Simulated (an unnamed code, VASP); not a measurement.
# Two plane-wave programs on NiI2

```xyz
6
Lattice="1.9369 -1.1183 13.2307 -1.9369 -1.1183 13.2307 0.0000 -4.4730 13.2307" Properties=species:S:1:pos:R:3 pbc="T T T"
Ni    0.0000   -2.2365   26.4613
Ni    0.0000   -4.4730   33.0767
I     0.0000   -4.4730   18.3274
I     0.0000   -4.4730   27.9799
I     0.0000   -2.2365   11.7121
I     0.0000   -2.2365   21.3646
```

Alike in both runs: task single point; functional LDA; k mesh 4 × 4 × 4; occupations gaussian, width 0.05 eV; collinear spin; Hubbard terms Ni d U = 7.2 eV.

```csv
,VASP,unnamed code
version,VASP 6.6.1,unnamed code
potentials or method,"VASP PAW LDA potentials, release 64 (Ni, I)","scalar-relativistic, plane waves, PAW"
plane-wave cutoff (eV),520,420
valence electrons in the cell,48,104
```

```csv
,VASP,unnamed code,unnamed code less VASP
gap on the k mesh at the Fermi level (eV),1.34,1.08,-0.262
least direct gap on the mesh (eV),1.57,1.33,-0.236
pressure (GPa),-0.9,-0.3,+0.62
rms of the force components (eV/Å),0.034,0.007,-0.0266
net moment per atom (μB),0.00,0.00,0.000
size of the moment on the site where the two differ most (μB),1.50,1.42,-0.076
```

LDA's correlation is that of Perdew and Zunger in VASP and of Perdew and Wang (1992) in the unnamed code. Site moments also hang on the region over which each program counts them. The programs project onto different local orbitals, so the same U acts differently, and such runs can settle in different states. VASP's potentials hold 48 valence electrons a cell and the unnamed code's 104, so a difference there can come from the potentials and not from the codes.

The k mesh is coarse, so the values compare programs but aren't converged. Spin-orbit coupling is off throughout.

Time and hardware:

- unnamed code: 32 s of wall time on 4 threads of an Arm Neoverse V2, started by `dft run input.yaml --threads 4 --pin off --max-ram 9216MiB --backend cpu --events-out ev --progress --plain --runs-dir out`.

Each run was timed once on a shared host, so it is rough. A run may also have computed things that aren't shown. The unnamed code was a development build. These times show the scale of the cost.
